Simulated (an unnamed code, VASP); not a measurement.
## Two plane-wave programs on InSe2

Contents of INCAR:

```
SYSTEM = InSe2
PREC = Accurate
ENCUT = 500
EDIFF = 1E-6
ISMEAR = 0
SIGMA = 0.15
LREAL = .FALSE.
LASPH = .TRUE.
NELM = 120
ALGO = Normal
ISIF = 2
LWAVE = .FALSE.
LCHARG = .TRUE.
GGA = PS
LELF = .TRUE.
LVHAR = .TRUE.
NBANDS = 34
GGA_COMPAT = .FALSE.
```

Contents of KPOINTS:

```
Automatic mesh
0
G
  10 10 4
  0 0 0
```

File POSCAR:

```
InSe2
1.0
    3.8326248902      0.0000000000      0.0000000000
    0.0000000000      3.8326248902      0.0000000000
    0.0000000000      0.0000000000      9.3391386540
In Se
2 4
Direct
    0.0552532584      0.5000000000      0.7051305665
    0.5552532584      0.0000000000      0.2948694335
    0.0449063814      0.5000000000      0.3669976376
    0.5449063814      0.0000000000      0.6330023624
   -0.1252405372      0.0000000000      0.0154189808
    0.3747594628      0.5000000000     -0.0154189808
```

Input for the unnamed code:

```yaml
crystal:
  lattice:
    - [3.8326248902, 0.0, 0.0]
    - [0.0, 3.8326248902, 0.0]
    - [0.0, 0.0, 9.339138654]
  atoms:
    - { symbol: In, position: [0.0552532584, 0.5, 0.7051305665] }
    - { symbol: In, position: [0.5552532584, 0.0, 0.2948694335] }
    - { symbol: Se, position: [0.0449063814, 0.5, 0.3669976376] }
    - { symbol: Se, position: [0.5449063814, 0.0, 0.6330023624] }
    - { symbol: Se, position: [-0.1252405372, 0.0, 0.0154189808] }
    - { symbol: Se, position: [0.3747594628, 0.5, -0.0154189808] }
basis:
  ecutwfc: 420
kpoints:
  mp_grid: { grid: [10, 10, 4] }
hamiltonian:
  xc: pbesol
  pseudopotentials: { kind: paw, paw: { folder: soft_1 } }
scf:
  occupations: { method: gaussian, width: 0.15 }
output:
  forces: true
  stress: true
  eigenvalues: true
```

Change from the starting cell: mode 1 frozen in at +0.144 Å and mode 2 at -0.480 Å (largest displacements).

Alike in both runs: task single point; functional PBEsol; k mesh 10 × 10 × 4; occupations gaussian, width 0.15 eV; no spin polarisation.

|  | VASP | unnamed code |
| --- | --- | --- |
| version | VASP 6.6.1 | unnamed code |
| potentials or method | VASP PAW PBE potentials, release 64 (In_d, Se) | scalar-relativistic, plane waves, PAW |
| plane-wave cutoff (eV) | 500 | 420 |
| valence electrons in the cell | 50 | 90 |

|  | VASP | unnamed code | unnamed code less VASP |
| --- | --- | --- | --- |
| gap on the k mesh at the Fermi level (eV) | none | none | - |
| pressure (GPa) | 0.8 | 0.7 | -0.10 |
| traceless stress, the component that is largest in VASP (GPa) | -1.30 | -1.33 | -0.023 |
| rms of the force components (eV/Å) | 0.111 | 0.111 | -0.0002 |

VASP's potentials were made for PBE, not for PBEsol, and the unnamed code warns of the same on its side. Atom by atom the forces differ by 0.002 eV/Å (rms over components). A gap of «none» marks a metal or a gap that the smearing closes. VASP's potentials hold 50 valence electrons a cell and the unnamed code's 90, so a difference there can come from the potentials and not from the codes.

How long it took:

|  | unnamed code | VASP |
| --- | --- | --- |
| wall time | 24 s | not given |
| run on | 4 threads | 1 core |
| processor | Arm Neoverse V2 | virtual AMD Turin |
| launch command | `dft run input.yaml --threads 4 --pin off --max-ram 8192MiB --backend cpu --events-out ev --progress --plain --runs-dir out` | `mpirun -np 1 vasp_std > vasp.out` |

Each time is that of a single run on a shared host, so it is rough. A run may also have computed things that aren't shown. The unnamed code was a development build. These times show the scale of the cost.
